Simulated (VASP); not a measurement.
Set up this calculation in VASP 6.6.1, as the native input.

| Item | Value |
| --- | --- |
| Task | single point |
| Functional | PBE |
| Potentials or basis | VASP PAW PBE potentials, release 64 (Tl_d) |
| Cutoff | 500 eV |
| k mesh | 13 × 13 × 13 |
| Occupations | fermi-dirac, width 0.08 eV |
| Spin | no spin polarisation |
| Dipole correction | no |
| Further INCAR settings | ALGO = Normal; EDIFF = 1e-06; NBANDS = 12 |

The structure of Tl lies in POSCAR:

```
Tl
1.0
    3.2514303143      0.0000000000      0.0000000000
    0.0000000000      3.2514303143      0.0000000000
    0.0000000000      0.0000000000      3.2514303143
Tl
1
Direct
    0.0000000000      0.0000000000      0.0000000000
```

This isn't the form of Tl at room conditions, which is hcp.

These files were run (other wordings do the same):

INCAR

```
ALGO = Normal
EDIFF = 1E-6
ENCUT = 500
GGA = PE
GGA_COMPAT = False
ISIF = 2
ISMEAR = -1
LASPH = True
LCHARG = False
LREAL = False
LWAVE = False
NBANDS = 12
NELM = 120
PREC = Accurate
SIGMA = 0.08
```

KPOINTS

```
k-points
0
Gamma
  13 13 13
```

Potentials or basis: VASP PAW PBE potentials, release 64 (Tl_d).

Run with:

```bash
$ cat potpaw_PBE.64/Tl_d/POTCAR > POTCAR
$ mpirun -np 1 vasp_std > vasp.out
```

Results of the run:

| Quantity | Value |
| --- | --- |
| Pressure | 0.0 GPa |
| Band gap on the k mesh | zero (an odd number of electrons rules out a gap without spin polarisation) |

Caveat: spin-orbit coupling is left out, which moves the levels of the heavy elements.

Wall time 10 s on 1 thread of Intel(R) Xeon(R) Processor (Emerald Rapids) (shared host), peak memory 0.16 GiB.
